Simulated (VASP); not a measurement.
# Bi2Se3 (R-3m) in VASP: a series of runs, part 2 of 2

VASP 6.6.1. The steps go on from the part before.

## Step 4: Single point, PBE (strain +0.050 along x and y, -0.025 along z)

INCAR reads:

```
SYSTEM = Bi2Se3
PREC = Accurate
ENCUT = 520
EDIFF = 1E-7
ISMEAR = 0
SIGMA = 0.05
LREAL = .False.
LASPH = .True.
NELM = 80
ALGO = Normal
ISIF = 2
LWAVE = .False.
LCHARG = .False.
GGA = PE
NBANDS = 32
```

KPOINTS reads:

```
regular mesh
0
Gamma
  6 6 6
  0 0 0
```

POSCAR reads:

```
Bi2Se3
1.0
    2.1983393135      1.2692117945     10.1731789023
   -2.1983393135      1.2692117945     10.1731789023
    0.0000000000     -2.5384235889     10.1731789023
Bi Se
2 3
Direct
    0.3955941725      0.3955941725      0.3955941725
    0.6044058275      0.6044058275      0.6044058275
    0.0000000000      0.0000000000      0.0000000000
    0.2210304535      0.2210304535      0.2210304535
    0.7789695465      0.7789695465      0.7789695465
```

Potentials or basis: VASP PAW PBE potentials, release 64 (Bi_d, Se).

The run is started by

```console
> cat potpaw_PBE.64/Bi_d/POTCAR potpaw_PBE.64/Se/POTCAR > POTCAR
> mpirun -np 1 vasp_std > vasp.out
```

OUTCAR:

```text
SYSTEM = Bi2Se3
   PREC = Accurate
   ENCUT = 520
   EDIFF = 1E-7
   ISMEAR = 0
   LREAL = .False.
   LASPH = .True.
   NELM = 80
   ISIF = 2
   GGA = PE

 ion  position               nearest neighbor table
   1  0.396  0.396  0.396-   5 2.96   5 2.96   5 2.96   3 3.17   3 3.17   3 3.17
   2  0.604  0.604  0.604-   4 2.96   4 2.96   4 2.96   3 3.17   3 3.17   3 3.17
   3  0.000  0.000  0.000-   2 3.17   2 3.17   1 3.17   1 3.17   2 3.17   1 3.17
   4  0.221  0.221  0.221-   2 2.96   2 2.96   2 2.96
   5  0.779  0.779  0.779-   1 2.96   1 2.96   1 2.96

  LATTYP: Found a trigonal (rhomboedric) cell.
 ALAT       =    10.4850924314
 COS(alpha) =     0.9120825826

  Lattice vectors:

 A1 = (   2.1983393135,   1.2692117945,  10.1731789023)
 A2 = (  -2.1983393135,   1.2692117945,  10.1731789023)
 A3 = (   0.0000000000,  -2.5384235889,  10.1731789023)

Analysis of symmetry for initial positions (statically):
=====================================================================
 Subroutine PRICEL returns:
 Original cell was already a primitive cell.

 Routine SETGRP: Setting up the symmetry group for a
 trigonal (rhombohedral) supercell.

 Subroutine GETGRP returns: Found 12 space group operations
 (whereof 12 operations were pure point group operations)
 out of a pool of 12 trial point group operations.

The static configuration has the point symmetry D_3d.

Analysis of symmetry for dynamics (positions and initial velocities):
=====================================================================
 Subroutine PRICEL returns:
 Original cell was already a primitive cell.

 Routine SETGRP: Setting up the symmetry group for a
 trigonal (rhombohedral) supercell.

 Subroutine GETGRP returns: Found 12 space group operations
 (whereof 12 operations were pure point group operations)
 out of a pool of 12 trial point group operations.

The dynamic configuration has the point symmetry D_3d.

[... 123 lines left out ...]
     AMIX     =   0.40;   BMIX     =  1.00
     AMIX_MAG =   1.60;   BMIX_MAG =  1.00
  volume/ion in A,a.u.               =      34.06       229.86
  Fermi-wavevector in a.u.,A,eV,Ry     =   1.073354  2.028345 15.675121  1.152089
  Thomas-Fermi vector in A             =   2.209151
   LORBIT       =      0    0 simple, 1 ext, 2 COOP (PROOUT), +10 PAW based schemes
   GGA     = PE    functional components
   LHFCALC =     F    Hartree Fock is set to
   AEXX    =    0.0000 exact exchange contribution
   IVDW    =     0    specifies the selected vdW correction
   LEPSILON=     F    determine dielectric tensor
   LRPA    =     F    only Hartree local field effects (RPA)
 non-spin polarized calculation
 Gauss-broadening in eV      SIGMA  =   0.05
  energy-cutoff  :      520.00
  volume of cell :      170.31
 maximum number of plane-waves:      4606
 NGX is ok and might be reduce to    80

 number of electron      48.0000003 magnetization

 Free energy of the ion-electron system (eV)
  ---------------------------------------------------
  ext. energy  EPLUGINS =         0.00000000
  ---------------------------------------------------
  free energy    TOTEN  =       -20.03547880 eV

  energy without entropy =      -20.03547880  energy(sigma->0) =      -20.03547880

 E-fermi :   2.8522     XC(G=0):  -8.5803

 val. band max:        2.6493380055   @ k =   0.0000   0.0000   0.0000
 cond. band min:       3.0484248567   @ k =   0.0000   0.0000   0.0000
 fundamental gap:      0.3990868513
 Fermi energy:         2.8521558959

 k-point     1 :       0.0000    0.0000    0.0000
  band No.  band energies     occupation
      1     -19.9984      2.00000
      2     -19.9970      2.00000
      3     -19.9860      2.00000
      4     -19.9860      2.00000
      5     -19.9833      2.00000
      6     -19.9833      2.00000
[... 829 lines left out ...]
     31       8.0670      0.00000
     32       9.6895      0.00000

 [... further k-points ...]

------------------------ aborting loop because EDIFF is reached ----------------------------------------

  FORCE on cell =-STRESS in cart. coord.  units (eV):
  Direction    XX          YY          ZZ          XY          YZ          ZX
  --------------------------------------------------------------------------------------
  -------------------------------------------------------------------------------------
  Total       -4.5037974     -4.5037974     -1.6998113      0.0000000     -0.0000000      0.0000000
  in kB      -42.3694345    -42.3694345    -15.9909604      0.0000000     -0.0000000      0.0000000
  external PRESSURE =     -33.5766098 kB  Pullay stress =       0.0000000 kB

 VOLUME and BASIS-vectors are now :
 -----------------------------------------------------------------------------
  energy-cutoff  :      520.00
  volume of cell :      170.31
      direct lattice vectors                 reciprocal lattice vectors
     2.198339314  1.269211795 10.173178902     0.227444415  0.131315094  0.032765897
    -2.198339314  1.269211795 10.173178902    -0.227444415  0.131315094  0.032765897
     0.000000000 -2.538423589 10.173178902     0.000000000 -0.262630189  0.032765897

 POSITION                                       TOTAL-FORCE (eV/Angst)
 -----------------------------------------------------------------------------------
      0.00000      0.00000     12.07335         0.000000      0.000000      0.196011
      0.00000      0.00000     18.44619         0.000000     -0.000000     -0.196011
      0.00000      0.00000      0.00000         0.000000      0.000000      0.000000
      0.00000      0.00000      6.74575         0.000000      0.000000      0.319606
      0.00000      0.00000     23.77379         0.000000     -0.000000     -0.319606
 -----------------------------------------------------------------------------------
    total drift:                                0.000000     -0.000000      0.000000

  FREE ENERGIE OF THE ION-ELECTRON SYSTEM (eV)
  ---------------------------------------------------
  free  energy   TOTEN  =       -20.0354788030 eV

  energy  without entropy=      -20.0354788030  energy(sigma->0) =      -20.03547880
```

OSZICAR:

```text
N       E                     dE             d eps       ncg     rms          rms(c)
DAV:   1     0.452148626075E+03    0.45215E+03   -0.22469E+04  2056   0.148E+03
DAV:   2     0.313670237701E+02   -0.42078E+03   -0.40406E+03  2144   0.386E+02
DAV:   3    -0.188736563810E+02   -0.50241E+02   -0.47840E+02  2696   0.144E+02
DAV:   4    -0.210055868874E+02   -0.21319E+01   -0.21237E+01  2256   0.324E+01
DAV:   5    -0.210827454329E+02   -0.77159E-01   -0.77152E-01  3032   0.617E+00    0.496E+00
DAV:   6    -0.200090063416E+02    0.10737E+01   -0.14710E+00  2704   0.815E+00    0.281E+00
DAV:   7    -0.200259960856E+02   -0.16990E-01   -0.39785E-01  2280   0.271E+00    0.161E+00
DAV:   8    -0.200333135041E+02   -0.73174E-02   -0.49089E-02  2472   0.122E+00    0.535E-01
DAV:   9    -0.200349950950E+02   -0.16816E-02   -0.29790E-03  2760   0.461E-01    0.143E-01
DAV:  10    -0.200353448788E+02   -0.34978E-03   -0.10392E-03  2512   0.173E-01    0.732E-02
DAV:  11    -0.200354274429E+02   -0.82564E-04   -0.16525E-04  2416   0.815E-02    0.366E-02
DAV:  12    -0.200354776401E+02   -0.50197E-04   -0.75426E-05  2496   0.440E-02    0.845E-03
DAV:  13    -0.200354788835E+02   -0.12434E-05   -0.48899E-06  2696   0.166E-02    0.541E-03
DAV:  14    -0.200354787647E+02    0.11879E-06   -0.13688E-06  2288   0.701E-03    0.210E-03
DAV:  15    -0.200354788030E+02   -0.38359E-07   -0.14595E-07  1912   0.208E-03
   1 F= -.20035479E+02 E0= -.20035479E+02  d E =-.416303E-10
```

stdout:

```text
POSCAR found type information on POSCAR BiSe
 POSCAR found :  2 types and       5 ions
 scaLAPACK will be used
 LDA part: xc-table for (Slater+PW92), standard interpolation
 POSCAR, INCAR and KPOINTS ok, starting setup
 FFT: planning ... GRIDC
 FFT: planning ... GRID_SOFT
 FFT: planning ... GRID
 WAVECAR not read
 entering main loop
```

It took 8.6 min on 1 thread of Intel Xeon 6975P-C (Granite Rapids), shared host; peak memory 0.92 GiB.

Results:

* Free energy: -20.0355 eV
* Pressure: -3.4 GPa
* Largest force: 0.320 eV/Å
* Band gap on the k mesh: 0.40 eV

Forces in eV/Å, atoms in the order of the input:
```
Bi   0.000  0.000  0.196
Bi   0.000  0.000 -0.196
Se   0.000  0.000  0.000
Se   0.000  0.000  0.320
Se   0.000  0.000 -0.320
```

Stress tensor (GPa, compression positive):
```
-4.24  0.00  0.00
 0.00 -4.24  0.00
 0.00  0.00 -1.60
```

Caveat: the cell differs from its parent crystal (strain +0.050 along x and y, -0.025 along z); the cell stands under tension; spin-orbit coupling is left out, which moves the levels of the heavy elements.

## Step 5: Summary

```csv
cell,gap on the mesh (eV),pressure (GPa),largest force (eV/Å)
"a = 10.952 Å, angles 21.5°, 5 atoms",0.89,1.5,0.13
"a = 11.206 Å, angles 21.0°, 5 atoms",0.97,0.2,0.20
"a = 10.485 Å, angles 24.2°, 5 atoms",0.40,-3.4,0.32
```

Alike in all rows: task single point; level PBE; potentials or basis VASP PAW PBE potentials, release 64 (Bi_d, Se); no spin polarisation; k mesh 6 × 6 × 6; cutoff (eV) 520; smearing gaussian 0.05 eV.

Caveats: spin-orbit coupling is left out, which moves the levels of the heavy elements; the cell stands under tension (at least some runs).

Absolute energies hang on the potentials; compare differences alone.
